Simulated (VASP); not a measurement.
Here is a VASP 6.6.1 calculation.

File INCAR:

```
SYSTEM = C
PREC = Accurate ; ENCUT = 600
EDIFF = 1E-6 ; ISMEAR = -1
SIGMA = 0.3 ; LREAL = .FALSE.
LASPH = .TRUE. ; NELM = 120
ALGO = Normal ; ISIF = 2
LWAVE = .FALSE. ; LCHARG = .FALSE.
GGA = CA ; NBANDS = 46
ISYM = 0 ; GGA_COMPAT = .FALSE.
```

Contents of KPOINTS:

```
Automatic mesh
0
Gamma
  4 4 4
  0.5 0.5 0.5
```

The input POSCAR:

```
C
1.0
    0.0000000000      4.2540000000      6.6960000000
    2.4560000000      0.0000000000      6.6960000000
    2.4560000000      4.2540000000      0.0000000000
C
16
Direct
    0.0833333333      0.4166666667      0.0833333333
    0.4166666667      0.0833333333      0.4166666667
    0.0833333333      0.4166666667      0.5833333333
    0.4166666667      0.0833333333      0.9166666667
    0.0833333333      0.9166666667      0.0833333333
    0.4166666667      0.5833333333      0.4166666667
    0.0833333333      0.9166666667      0.5833333333
    0.4166666667      0.5833333333      0.9166666667
    0.5833333333      0.4166666667      0.0833333333
    0.9166666667      0.0833333333      0.4166666667
    0.5833333333      0.4166666667      0.5833333333
    0.9166666667      0.0833333333      0.9166666667
    0.5833333333      0.9166666667      0.0833333333
    0.9166666667      0.5833333333      0.4166666667
    0.5833333333      0.9166666667      0.5833333333
    0.9166666667      0.5833333333      0.9166666667
```

Potentials or basis: VASP PAW LDA potentials, release 64 (C).

The run is started by

```console
$ cat potpaw_LDA.64/C/POTCAR > POTCAR
$ mpirun -np 1 vasp_std > vasp.out
```

(1) Estimate the pressure.

(2) What does it give for the largest force?

Results:

(1) -3.4 GPa.

(2) 0.007 eV/Å.

Caveat: the cell stands under tension; so wide a smearing shifts energies and pressures.

The LDA single point behind this (16 atoms in its input) needed 39 min (wall time) on one MPI rank of Intel Xeon 8259CL. The host was shared, so the time is rough.
